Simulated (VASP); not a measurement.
# SiGe2 (P-3m1) in VASP: settings compared

Aim: see how the results for SiGe2 move with the level of theory and the settings. Levels: r2SCAN, PBE. Tasks: single point.

Everything below comes from runs of VASP 6.6.1. Logs are shortened: lines on timing, memory, paths and dates and some standing lists are left out, and cuts for length are marked.

### 1 The cell of the first run

Symmetry: P-3m1, No. 164, trigonal system. The conventional cell has a = 3.954 Å, b = 3.954 Å, c = 9.656 Å, α = 90.00°, β = 90.00°, γ = 120.00°. Si (site symmetry 3m) has 4 Ge at 2.39 to 2.41 Å within 3.2 Å. Ge (site symmetry 3m) has 3 Si at 2.41 Å and 1 Ge at 2.46 Å within 3.2 Å. Within 3.2 Å of Ge (site symmetry 3m) lie 1 Si at 2.39 Å and 3 Ge at 2.43 Å.

### 2 Single point, r2SCAN

The input, POSCAR:

```
SiGe2
1.0
    3.9537998196      0.0000000000      0.0000000000
   -1.9768999098      3.4240910852      0.0000000000
    0.0000000000      0.0000000000      9.6563533261
Si Ge
2 4
Direct
    0.3333333333      0.6666666667      0.7083000368
    0.6666666667      0.3333333333      0.2916999632
    0.0000000000      0.0000000000      0.3724908059
    0.6666666667      0.3333333333      0.0437517615
    0.0000000000      0.0000000000      0.6275091941
    0.3333333333      0.6666666667      0.9562482385
```

The input, INCAR.step1:

```
  PREC = Accurate
  ENCUT = 520
  ISMEAR = -1
  SIGMA = 0.02
  LREAL = F
  LASPH = T
  NELM = 60
  NBANDS = 41
  GGA = PE
  ALGO = Normal
  EDIFF = 1E-4
  LWAVE = T
  LCHARG = F
```

The input, INCAR.step2:

```
  PREC = Accurate
  ENCUT = 520
  EDIFF = 1E-7
  ISMEAR = -1
  SIGMA = 0.02
  LREAL = F
  LASPH = T
  NELM = 60
  ALGO = Normal
  ISIF = 2
  LWAVE = F
  LCHARG = F
  METAGGA = R2SCAN
  LMIXTAU = T
  NBANDS = 41
  ISTART = 1
```

The input, KPOINTS:

```
Automatic mesh
0
Gamma
  6 6 2
```

Potentials or basis: VASP PAW PBE potentials, release 64 (Si, Ge_d).

The run is started by

```bash
$ cat potpaw_PBE.64/Si/POTCAR potpaw_PBE.64/Ge_d/POTCAR > POTCAR
$ cp INCAR.step1 INCAR
$ mpirun -np 1 vasp_std > vasp.out
$ cp INCAR.step2 INCAR
$ mpirun -np 1 vasp_std > vasp.out
```

OUTCAR:

```text
PREC = Accurate
   ENCUT = 520
   EDIFF = 1E-7
   ISMEAR = -1
   LREAL = F
   LASPH = T
   NELM = 60
   ISIF = 2
   METAGGA = R2SCAN
   ISTART = 1

 ion  position               nearest neighbor table
   1  0.333  0.667  0.708-   6 2.39   5 2.41   5 2.41   5 2.41
   2  0.667  0.333  0.292-   4 2.39   3 2.41   3 2.41   3 2.41
   3  0.000  0.000  0.372-   2 2.41   2 2.41   2 2.41   5 2.46
   4  0.667  0.333  0.044-   2 2.39   6 2.43   6 2.43   6 2.43
   5  0.000  0.000  0.628-   1 2.41   1 2.41   1 2.41   3 2.46
   6  0.333  0.667  0.956-   1 2.39   4 2.43   4 2.43   4 2.43

  LATTYP: Found a hexagonal cell.
 ALAT       =     3.9537998196
 C/A-ratio  =     2.4422969717

  Lattice vectors:

 A1 = (   3.9537998196,   0.0000000000,   0.0000000000)
 A2 = (  -1.9768999098,   3.4240910852,   0.0000000000)
 A3 = (   0.0000000000,   0.0000000000,   9.6563533261)

Analysis of symmetry for initial positions (statically):
=====================================================================
 Subroutine PRICEL returns:
 Original cell was already a primitive cell.

 Routine SETGRP: Setting up the symmetry group for a
 hexagonal supercell.

 Subroutine GETGRP returns: Found 12 space group operations
 (whereof 12 operations were pure point group operations)
 out of a pool of 24 trial point group operations.

The static configuration has the point symmetry D_3d.

Analysis of symmetry for dynamics (positions and initial velocities):
=====================================================================
 Subroutine PRICEL returns:
 Original cell was already a primitive cell.

 Routine SETGRP: Setting up the symmetry group for a
 hexagonal supercell.

 Subroutine GETGRP returns: Found 12 space group operations
 (whereof 12 operations were pure point group operations)
 out of a pool of 24 trial point group operations.

The dynamic configuration has the point symmetry D_3d.

 Subroutine INISYM returns: Found 12 space group operations
 (whereof 12 operations are pure point group operations),
 and found     1 'primitive' translations

----------------------------------------------------------------------------------------

                                     Primitive cell

  volume of cell :     130.7294

  direct lattice vectors                    reciprocal lattice vectors
     3.953799820  0.000000000  0.000000000     0.252921252  0.146024153  0.000000000
    -1.976899910  3.424091085  0.000000000     0.000000000  0.292048306  0.000000000
     0.000000000  0.000000000  9.656353326     0.000000000  0.000000000  0.103558762

  length of vectors
     3.953799820  3.953799820  9.656353326     0.292048306  0.292048306  0.103558762

  position of ions in fractional coordinates (direct lattice)
     0.333333333  0.666666667  0.708300037
     0.666666667  0.333333333  0.291699963
     0.000000000  0.000000000  0.372490806
     0.666666667  0.333333333  0.043751761
     0.000000000  0.000000000  0.627509194
     0.333333333  0.666666667  0.956248239

  ion indices of the primitive-cell ions
   primitive index   ion index
                 1           1
                 2           2
                 3           3
                 4           4
                 5           5
                 6           6

----------------------------------------------------------------------------------------

 KPOINTS: Automatic mesh

Automatic generation of k-mesh.
 Grid dimensions read from file:
 generate k-points for:    6    6    2

 Generating k-lattice:

  Cartesian coordinates                     Fractional coordinates (reciprocal lattice)
     0.042153542  0.024337359  0.000000000     0.166666667  0.000000000  0.000000000
     0.000000000  0.048674718  0.000000000     0.000000000  0.166666667  0.000000000
     0.000000000  0.000000000  0.051779381     0.000000000  0.000000000  0.500000000

  Length of vectors
     0.048674718  0.048674718  0.051779381

  Shift w.r.t. Gamma in fractional coordinates (k-lattice)
     0.000000000  0.000000000  0.000000000

 Subroutine IBZKPT returns following result:
 ===========================================

 Found     14 irreducible k-points:

 Following reciprocal coordinates:
            Coordinates               Weight
  0.000000  0.000000  0.000000      1.000000
  0.166667 -0.000000  0.000000      6.000000
  0.333333 -0.000000  0.000000      6.000000
  0.500000  0.000000  0.000000      3.000000
  0.166667  0.166667  0.000000      6.000000
  0.333333  0.166667  0.000000     12.000000
  0.333333  0.333333  0.000000      2.000000
  0.000000  0.000000  0.500000      1.000000
  0.166667 -0.000000  0.500000      6.000000
  0.333333 -0.000000  0.500000      6.000000
  0.500000  0.000000  0.500000      3.000000
  0.166667  0.166667  0.500000      6.000000
  0.333333  0.166667  0.500000     12.000000
  0.333333  0.333333  0.500000      2.000000
   k-points           NKPTS =     14   k-points in BZ     NKDIM =     14   number of bands    NBANDS=     41
   number of dos      NEDOS =    301   number of ions     NIONS =      6
   total plane-waves  NPLWV =  64800
   dimension x,y,z NGX =    30 NGY =   30 NGZ =   72
   dimension x,y,z NGXF=    60 NGYF=   60 NGZF=  144
   ions per type =               2   4
   NGX,Y,Z   is equivalent  to a cutoff of  12.61, 12.61, 12.40 a.u.
   NGXF,Y,Z  is equivalent  to a cutoff of  25.23, 25.23, 24.79 a.u.
 SYSTEM =  unknown system
   PREC   = accura    normal or accurate (medium, high low for compatibility)
   ISTART =      1    job   : 0-new  1-cont  2-samecut
   ICHARG =      0    charge: 1-file 2-atom 10-const
   ISPIN  =      1    spin polarized calculation?
   LNONCOLLINEAR =      F non collinear calculations
   LSORBIT =      F    spin-orbit coupling
   LASPH  =      T    aspherical Exc in radial PAW
   ENCUT  =  520.0 eV  38.22 Ry    6.18 a.u.   7.35  7.35 17.95*2*pi/ulx,y,z
   NELM   =     60;   NELMIN=  2; NELMDL=  0     # of ELM steps
   EDIFF  = 0.1E-06   stopping-criterion for ELM
   LREAL  =      F    real-space projection
   EDIFFG = 0.1E-05   stopping-criterion for IOM
   NSW    =      0    number of steps for IOM
   IBRION =     -1    ionic relax: 0-MD 1-quasi-New 2-CG
   NFREE  =      0    steps in history (QN), initial steepest desc. (CG)
   ISIF   =      2    stress and relaxation
   ISYM   =      2    0-nonsym 1-usesym 2-fastsym
   POTIM  = 0.5000    time-step for ionic-motion
   TEBEG  =    0.0;   TEEND  =   0.0 temperature during run
   PSTRESS=    0.0 pullay stress
   NELECT =      64.0000    total number of electrons
   NUPDOWN=      -1.0000    fix difference up-down
   EMIN   =  10.00;   EMAX   =-10.00  energy-range for DOS
   EFERMI =   0.00;   METHOD = LEGACY
   ISMEAR =    -1;   SIGMA  =   0.02  broadening in eV -4-tet -1-fermi 0-gaus
   EFERMI_NEDOS =   21; number of points for ismear=-14 and -15
   IALGO  =     38    algorithm
   IMIX   =      4    mixing-type and parameters
     AMIX     =   0.40;   BMIX     =  1.00
     AMIX_MAG =   1.60;   BMIX_MAG =  1.00
  volume/ion in A,a.u.               =      21.79       147.03
  Fermi-wavevector in a.u.,A,eV,Ry     =   1.290260  2.438237 22.650570  1.664770
  Thomas-Fermi vector in A             =   2.422102
   LORBIT       =      0    0 simple, 1 ext, 2 COOP (PROOUT), +10 PAW based schemes
   METAGGA = R2SCAN    functional components
   LHFCALC =     F    Hartree Fock is set to
   AEXX    =    0.0000 exact exchange contribution
   IVDW    =     0    specifies the selected vdW correction
   LEPSILON=     F    determine dielectric tensor
   LRPA    =     F    only Hartree local field effects (RPA)
 non-spin polarized calculation
  energy-cutoff  :      520.00
  volume of cell :      130.73
 maximum number of plane-waves:      3557
 NGX is ok and might be reduce to    30
   NGX = 15   NGY = 15   NGZ = 35

 number of electron      64.0000068 magnetization

 Free energy of the ion-electron system (eV)
  ---------------------------------------------------
  ext. energy  EPLUGINS =         0.00000000
  ---------------------------------------------------
  free energy    TOTEN  =       -72.91671246 eV

  energy without entropy =      -72.91671246  energy(sigma->0) =      -72.91671246

 E-fermi :   5.5310     XC(G=0): -10.5215

 val. band max:        5.0970811596   @ k =   0.0000   0.0000   0.0000
 cond. band min:       5.9913666237   @ k =   0.5000   0.0000   0.5000
 fundamental gap:      0.8942854641
 Fermi energy:         5.5310168672

 k-point     1 :       0.0000    0.0000    0.0000
  band No.  band energies     occupation
      1     -20.1955      2.00000
      2     -20.1880      2.00000
      3     -20.1880      2.00000
      4     -20.1052      2.00000
      5     -20.1052      2.00000
      6     -20.1022      2.00000
[... 33 lines left out ...]
     40       8.8043      0.00000
     41       9.2187      0.00000

 k-point     2 :       0.1667   -0.0000    0.0000
  band No.  band energies     occupation
      1     -20.1948      2.00000
      2     -20.1944      2.00000
      3     -20.1887      2.00000
      4     -20.1037      2.00000
      5     -20.1026      2.00000
      6     -20.0978      2.00000
[... 33 lines left out ...]
     40       9.4981      0.00000
     41       9.6975      0.00000

 k-point     3 :       0.3333   -0.0000    0.0000
  band No.  band energies     occupation
      1     -20.2023      2.00000
      2     -20.1921      2.00000
      3     -20.1782      2.00000
      4     -20.1066      2.00000
      5     -20.1028      2.00000
      6     -20.0989      2.00000
[... 33 lines left out ...]
     40      10.4327      0.00000
     41      10.9740      0.00000

 k-point     4 :       0.5000    0.0000    0.0000
  band No.  band energies     occupation
      1     -20.2043      2.00000
      2     -20.1910      2.00000
      3     -20.1605      2.00000
      4     -20.1186      2.00000
      5     -20.1059      2.00000
      6     -20.1029      2.00000
[... 385 lines left out ...]
     40      10.3685      0.00000
     41      10.6893      0.00000

 k-point    13 :       0.3333    0.1667    0.5000
  band No.  band energies     occupation
      1     -20.2164      2.00000
      2     -20.1909      2.00000
      3     -20.1544      2.00000
      4     -20.1135      2.00000
      5     -20.1065      2.00000
      6     -20.1037      2.00000
[... 33 lines left out ...]
     40      10.5564      0.00000
     41      11.0214      0.00000

 k-point    14 :       0.3333    0.3333    0.5000
  band No.  band energies     occupation
      1     -20.2255      2.00000
      2     -20.1903      2.00000
      3     -20.1317      2.00000
      4     -20.1317      2.00000
      5     -20.1055      2.00000
      6     -20.1055      2.00000
[... 33 lines left out ...]
     40      11.3915      0.00000
     41      11.6211      0.00000

------------------------ aborting loop because EDIFF is reached ----------------------------------------

  FORCE on cell =-STRESS in cart. coord.  units (eV):
  Direction    XX          YY          ZZ          XY          YZ          ZX
  --------------------------------------------------------------------------------------
  -------------------------------------------------------------------------------------
  Total       -0.0109533     -0.0109533     -0.0127620      0.0000000     -0.0000000     -0.0000000
  in kB       -0.1342405     -0.1342405     -0.1564066      0.0000000     -0.0000000     -0.0000000
  external PRESSURE =      -0.1416292 kB  Pullay stress =       0.0000000 kB

 VOLUME and BASIS-vectors are now :
 -----------------------------------------------------------------------------
  energy-cutoff  :      520.00
  volume of cell :      130.73
      direct lattice vectors                 reciprocal lattice vectors
     3.953799820  0.000000000  0.000000000     0.252921252  0.146024153  0.000000000
    -1.976899910  3.424091085  0.000000000     0.000000000  0.292048306  0.000000000
     0.000000000  0.000000000  9.656353326     0.000000000  0.000000000  0.103558762

 POSITION                                       TOTAL-FORCE (eV/Angst)
 -----------------------------------------------------------------------------------
     -0.00000      2.28273      6.83960         0.000000      0.000000     -0.000870
      1.97690      1.14136      2.81676        -0.000000     -0.000000      0.000870
      0.00000      0.00000      3.59690        -0.000000      0.000000     -0.021142
      1.97690      1.14136      0.42248         0.000000      0.000000      0.016516
      0.00000      0.00000      6.05945         0.000000     -0.000000      0.021142
     -0.00000      2.28273      9.23387        -0.000000      0.000000     -0.016516
 -----------------------------------------------------------------------------------
    total drift:                                0.000000     -0.000000      0.000000

  FREE ENERGIE OF THE ION-ELECTRON SYSTEM (eV)
  ---------------------------------------------------
  free  energy   TOTEN  =       -72.9167124614 eV

  energy  without entropy=      -72.9167124614  energy(sigma->0) =      -72.91671246
```

Run time: 4.1 min. Hardware: 1 thread of Oxide Virtual Turin-like, shared host; peak memory 0.24 GiB.

What came out:

```yaml
Free_energy: -72.9167 eV
Pressure: 0.0 GPa
Largest_force: 0.021 eV/Å
Band_gap_on_the_k_mesh: 0.89 eV, indirect (least direct gap 1.01 eV)
```

Forces on the atoms (eV/Å):
```
Si   0.000  0.000 -0.001
Si   0.000  0.000  0.001
Ge   0.000  0.000 -0.021
Ge   0.000  0.000  0.017
Ge   0.000  0.000  0.021
Ge   0.000  0.000 -0.017
```

Levels at points of the mesh, in eV from the valence-band top:
| k point | band 29 | band 30 | band 31 | band 32 | band 33 | band 34 | band 35 | band 36 |
| --- | --- | --- | --- | --- | --- | --- | --- | --- |
| (0.00, 0.00, 0.00) | -1.13 | -0.02 | 0.00 | 0.00 | 1.01 | 1.10 | 1.63 | 2.66 |
| (0.50, 0.00, 0.00) | -3.12 | -3.07 | -2.13 | -1.93 | 0.93 | 0.95 | 1.99 | 2.17 |
| (0.00, 0.00, 0.50) | -0.68 | -0.68 | -0.42 | -0.42 | 0.90 | 1.69 | 1.73 | 3.31 |
| (0.50, 0.00, 0.50) | -2.93 | -2.82 | -1.43 | -1.43 | 0.89 | 1.12 | 1.40 | 3.00 |

Caveat: the PAW data sets were made with another functional, which shifts forces and pressure a little. A k mesh can miss the band edges.

(Continued in part 2 of 2.)
